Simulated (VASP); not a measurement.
# RuS in VASP: notebook

RuS is run at these levels: PBE; tasks: single point.

Program: VASP 6.6.1. These are calculated values, not measurements. Logs are shortened: lines on timing, memory, paths and dates and some standing lists are left out, and cuts for length are marked.

### 1 The cell of the first run

The structure is tetragonal, space group I-4m2 (No. 119). Conventional cell: a = 3.678 Å, b = 3.678 Å, c = 5.097 Å, α = 90.00°, β = 90.00°, γ = 90.00°. Ru (site symmetry -4m2) has 4 S at 2.24 Å within 3.0 Å. S (site symmetry -4m2) has 4 Ru at 2.24 Å within 3.0 Å.

### 2 Single point, PBE

Input file INCAR:

```
SYSTEM = RuS
PREC = Accurate ; ENCUT = 520
EDIFF = 1E-6 ; ISMEAR = 0
SIGMA = 0.05 ; LREAL = .FALSE.
LASPH = .TRUE. ; NELM = 80
ALGO = Normal ; ISIF = 2
LWAVE = .FALSE. ; LCHARG = .TRUE.
GGA = PE ; LELF = .TRUE.
LVHAR = .TRUE. ; NBANDS = 17
```

Input file KPOINTS:

```
Automatic mesh
0
G
  10 10 10
  0 0 0
```

Input file POSCAR:

```
RuS
1.0
    0.0000000000      2.6005202394      2.6005202394
    2.5485098346      0.0000000000      2.6005202394
    2.5485098346      2.6005202394      0.0000000000
Ru S
1 1
Direct
    0.0000000000      0.0000000000      0.0000000000
    0.2500000000      0.2500000000      0.2500000000
```

Potentials or basis: VASP PAW PBE potentials, release 64 (Ru_pv, S).

On the command line:

```console
$ cat potpaw_PBE.64/Ru_pv/POTCAR potpaw_PBE.64/S/POTCAR > POTCAR
$ mpirun -np 1 vasp_std > vasp.out
```

OUTCAR:

```text
SYSTEM = RuS
   PREC = Accurate
   ENCUT = 520
   EDIFF = 1E-6
   ISMEAR = 0
   LREAL = .FALSE.
   LASPH = .TRUE.
   NELM = 80
   ISIF = 2
   GGA = PE

 ion  position               nearest neighbor table
   1  0.000  0.000  0.000-   2 2.24   2 2.24   2 2.24   2 2.24
   2  0.250  0.250  0.250-   1 2.24   1 2.24   1 2.24   1 2.24

  LATTYP: Found a body centered tetragonal cell.
 ALAT       =     3.6776909918
 C/A-ratio  =     1.3859292911

  Lattice vectors:

 A1 = (  -2.5485098346,   0.0000000000,  -2.6005202394)
 A2 = (  -2.5485098346,   0.0000000000,   2.6005202394)
 A3 = (   2.5485098346,   2.6005202394,   0.0000000000)

Analysis of symmetry for initial positions (statically):
=====================================================================
 Subroutine PRICEL returns:
 Original cell was already a primitive cell.

 Routine SETGRP: Setting up the symmetry group for a
 body centered tetragonal supercell.

 Subroutine GETGRP returns: Found  8 space group operations
 (whereof  8 operations were pure point group operations)
 out of a pool of 16 trial point group operations.

The static configuration has the point symmetry D_2d.

Analysis of symmetry for dynamics (positions and initial velocities):
=====================================================================
 Subroutine PRICEL returns:
 Original cell was already a primitive cell.

 Routine SETGRP: Setting up the symmetry group for a
 body centered tetragonal supercell.

 Subroutine GETGRP returns: Found  8 space group operations
 (whereof  8 operations were pure point group operations)
 out of a pool of 16 trial point group operations.

The dynamic configuration has the point symmetry D_2d.

 Subroutine INISYM returns: Found  8 space group operations
 (whereof  8 operations are pure point group operations),
 and found     1 'primitive' translations

----------------------------------------------------------------------------------------

                                     Primitive cell

  volume of cell :      34.4696

  direct lattice vectors                    reciprocal lattice vectors
     0.000000000  2.600520239  2.600520239    -0.196193082  0.192269221  0.192269221
     2.548509835  0.000000000  2.600520239     0.196193082 -0.192269221  0.192269221
     2.548509835  2.600520239  0.000000000     0.196193082  0.192269221 -0.192269221

  length of vectors
     3.677690992  3.641099819  3.641099819     0.335300808  0.335300808  0.335300808

  position of ions in fractional coordinates (direct lattice)
     0.000000000  0.000000000  0.000000000
     0.250000000  0.250000000  0.250000000

  ion indices of the primitive-cell ions
   primitive index   ion index
                 1           1
                 2           2

----------------------------------------------------------------------------------------

 KPOINTS: Automatic mesh

Automatic generation of k-mesh.
 Grid dimensions read from file:
 generate k-points for:   10   10   10

 Generating k-lattice:

  Cartesian coordinates                     Fractional coordinates (reciprocal lattice)
    -0.019619308  0.019226922  0.019226922     0.100000000  0.000000000  0.000000000
     0.019619308 -0.019226922  0.019226922     0.000000000  0.100000000  0.000000000
     0.019619308  0.019226922 -0.019226922     0.000000000  0.000000000  0.100000000

  Length of vectors
     0.033530081  0.033530081  0.033530081

  Shift w.r.t. Gamma in fractional coordinates (k-lattice)
     0.000000000  0.000000000  0.000000000

 Subroutine IBZKPT returns following result:
 ===========================================

 Found    102 irreducible k-points:

 Following reciprocal coordinates:
            Coordinates               Weight
  0.000000  0.000000  0.000000      1.000000
  0.100000  0.000000  0.000000      8.000000
  0.200000  0.000000  0.000000      8.000000
  0.300000  0.000000  0.000000      8.000000
  0.400000 -0.000000 -0.000000      8.000000
  0.500000 -0.000000 -0.000000      4.000000
[... 16 lines left out ...]
  0.300000  0.300000  0.000000      4.000000
  0.400000  0.300000 -0.000000     16.000000
 [... further k-points ...]
   k-points           NKPTS =    102   k-points in BZ     NKDIM =    102   number of bands    NBANDS=     17
   number of dos      NEDOS =    301   number of ions     NIONS =      2
   total plane-waves  NPLWV =  21952
   dimension x,y,z NGX =    28 NGY =   28 NGZ =   28
   dimension x,y,z NGXF=    56 NGYF=   56 NGZF=   56
   ions per type =               1   1
   NGX,Y,Z   is equivalent  to a cutoff of  12.66, 12.78, 12.78 a.u.
   NGXF,Y,Z  is equivalent  to a cutoff of  25.31, 25.57, 25.57 a.u.
 SYSTEM =  RuS
   PREC   = accura    normal or accurate (medium, high low for compatibility)
   ISTART =      0    job   : 0-new  1-cont  2-samecut
   ICHARG =      2    charge: 1-file 2-atom 10-const
   ISPIN  =      1    spin polarized calculation?
   LNONCOLLINEAR =      F non collinear calculations
   LSORBIT =      F    spin-orbit coupling
   LASPH  =      T    aspherical Exc in radial PAW
   ENCUT  =  520.0 eV  38.22 Ry    6.18 a.u.   6.84  6.77  6.77*2*pi/ulx,y,z
   NELM   =     80;   NELMIN=  2; NELMDL= -5     # of ELM steps
   EDIFF  = 0.1E-05   stopping-criterion for ELM
   LREAL  =      F    real-space projection
   EDIFFG = 0.1E-04   stopping-criterion for IOM
   NSW    =      0    number of steps for IOM
   IBRION =     -1    ionic relax: 0-MD 1-quasi-New 2-CG
   NFREE  =      0    steps in history (QN), initial steepest desc. (CG)
   ISIF   =      2    stress and relaxation
   ISYM   =      2    0-nonsym 1-usesym 2-fastsym
   POTIM  = 0.5000    time-step for ionic-motion
   TEBEG  =    0.0;   TEEND  =   0.0 temperature during run
   PSTRESS=    0.0 pullay stress
   NELECT =      20.0000    total number of electrons
   NUPDOWN=      -1.0000    fix difference up-down
   EMIN   =  10.00;   EMAX   =-10.00  energy-range for DOS
   EFERMI =   0.00;   METHOD = LEGACY
   ISMEAR =     0;   SIGMA  =   0.05  broadening in eV -4-tet -1-fermi 0-gaus
   EFERMI_NEDOS =   21; number of points for ismear=-14 and -15
   IALGO  =     38    algorithm
   IMIX   =      4    mixing-type and parameters
     AMIX     =   0.40;   BMIX     =  1.00
     AMIX_MAG =   1.60;   BMIX_MAG =  1.00
  volume/ion in A,a.u.               =      17.23       116.31
  Fermi-wavevector in a.u.,A,eV,Ry     =   1.365440  2.580307 25.367055  1.864426
  Thomas-Fermi vector in A             =   2.491668
   LORBIT       =      0    0 simple, 1 ext, 2 COOP (PROOUT), +10 PAW based schemes
   GGA     = PE    functional components
   LHFCALC =     F    Hartree Fock is set to
   AEXX    =    0.0000 exact exchange contribution
   IVDW    =     0    specifies the selected vdW correction
   LEPSILON=     F    determine dielectric tensor
   LRPA    =     F    only Hartree local field effects (RPA)
 non-spin polarized calculation
 Gauss-broadening in eV      SIGMA  =   0.05
  energy-cutoff  :      520.00
  volume of cell :       34.47
 maximum number of plane-waves:       948
   NGX = 13   NGY = 13   NGZ = 13

 number of electron      19.9999995 magnetization

 Free energy of the ion-electron system (eV)
  ---------------------------------------------------
  ext. energy  EPLUGINS =         0.00000000
  ---------------------------------------------------
  free energy    TOTEN  =       -13.65193847 eV

  energy without entropy =      -13.65001998  energy(sigma->0) =      -13.65097923

 E-fermi :   8.3751     XC(G=0): -11.2549

 val. band max:        8.3675738851   @ k =  -0.3000   0.4000   0.3000
 cond. band min:       8.3805429664   @ k =  -0.3000   0.4000   0.1000
 fundamental gap:      0.0129690813
 Fermi energy:         8.3750545273

 k-point     1 :       0.0000    0.0000    0.0000
  band No.  band energies     occupation
      1     -34.5579      2.00000
      2     -34.5579      2.00000
      3     -34.5319      2.00000
      4      -7.1189      2.00000
      5       2.0651      2.00000
      6       2.0651      2.00000
[... 9 lines left out ...]
     16      16.5085      0.00000
     17      19.4597      0.00000

 k-point     2 :       0.1000    0.0000    0.0000
  band No.  band energies     occupation
      1     -34.5617      2.00000
      2     -34.5588      2.00000
      3     -34.5340      2.00000
      4      -7.0356      2.00000
      5       1.9816      2.00000
      6       2.1165      2.00000
[... 9 lines left out ...]
     16      16.5899      0.00000
     17      19.4599      0.00000

 k-point     3 :       0.2000    0.0000    0.0000
  band No.  band energies     occupation
      1     -34.5727      2.00000
      2     -34.5610      2.00000
      3     -34.5384      2.00000
      4      -6.8138      2.00000
      5       1.8071      2.00000
      6       2.2433      2.00000
[... 9 lines left out ...]
     16      16.9450      0.00000
     17      19.4600      0.00000

 k-point     4 :       0.3000    0.0000    0.0000
  band No.  band energies     occupation
      1     -34.5878      2.00000
      2     -34.5638      2.00000
      3     -34.5423      2.00000
      4      -6.5322      2.00000
      5       1.7082      2.00000
      6       2.3788      2.00000
[... 9 lines left out ...]
     16      17.3190      0.00000
     17      19.4600      0.00000
[... 343 lines left out ...]
      1     -34.5841      2.00000
      2     -34.5724      2.00000
      3     -34.5450      2.00000
      4      -6.4342      2.00000
      5       1.7480      2.00000
      6       2.3605      2.00000
[... 9 lines left out ...]
     16      17.2763      0.00000
     17      19.4614      0.00000

 k-point    23 :       0.3000    0.3000    0.0000
  band No.  band energies     occupation
      1     -34.5931      2.00000
      2     -34.5696      2.00000
      3     -34.5453      2.00000
      4      -6.3412      2.00000
      5       1.2911      2.00000
      6       2.8186      2.00000
[... 9 lines left out ...]
     16      18.8925      0.00000
     17      18.9426      0.00000

 k-point    24 :       0.4000    0.3000   -0.0000
  band No.  band energies     occupation
      1     -34.6003      2.00000
      2     -34.5727      2.00000
      3     -34.5487      2.00000
      4      -6.1574      2.00000
      5       1.2703      2.00000
      6       2.9950      2.00000
[... 9 lines left out ...]
     16      18.9738      0.00000
     17      19.4755      0.00000

 [... further k-points ...]
[... 5 lines left out ...]
  --------------------------------------------------------------------------------------
  -------------------------------------------------------------------------------------
  Total        0.6988467      0.5864376      0.5864376     -0.0000000      0.0000000      0.0000000
  in kB       32.4829709     27.2581004     27.2581004     -0.0000000      0.0000000      0.0000000
  external PRESSURE =      28.9997239 kB  Pullay stress =       0.0000000 kB

 VOLUME and BASIS-vectors are now :
 -----------------------------------------------------------------------------
  energy-cutoff  :      520.00
  volume of cell :       34.47
      direct lattice vectors                 reciprocal lattice vectors
     0.000000000  2.600520239  2.600520239    -0.196193082  0.192269221  0.192269221
     2.548509835  0.000000000  2.600520239     0.196193082 -0.192269221  0.192269221
     2.548509835  2.600520239  0.000000000     0.196193082  0.192269221 -0.192269221

 POSITION                                       TOTAL-FORCE (eV/Angst)
 -----------------------------------------------------------------------------------
      0.00000      0.00000      0.00000        -0.000000     -0.000000     -0.000000
      1.27425      1.30026      1.30026         0.000000      0.000000      0.000000
 -----------------------------------------------------------------------------------
    total drift:                               -0.000001     -0.000000     -0.000000

  FREE ENERGIE OF THE ION-ELECTRON SYSTEM (eV)
  ---------------------------------------------------
  free  energy   TOTEN  =       -13.6519384718 eV

  energy  without entropy=      -13.6500199847  energy(sigma->0) =      -13.65097923
```

Wall time 75 s (1 thread of AMD EPYC 7R43 (Zen 3), shared host); peak memory 0.16 GiB.

Results:

* Free energy: -13.6519 eV
* Pressure: 2.9 GPa
* Band gap on the k mesh: zero (bands 10 and 11 overlap by 3.05 eV)

(Continued in part 2 of 2.)

The gap in the log of VASP goes by the Fermi energy; the results here count the filled bands.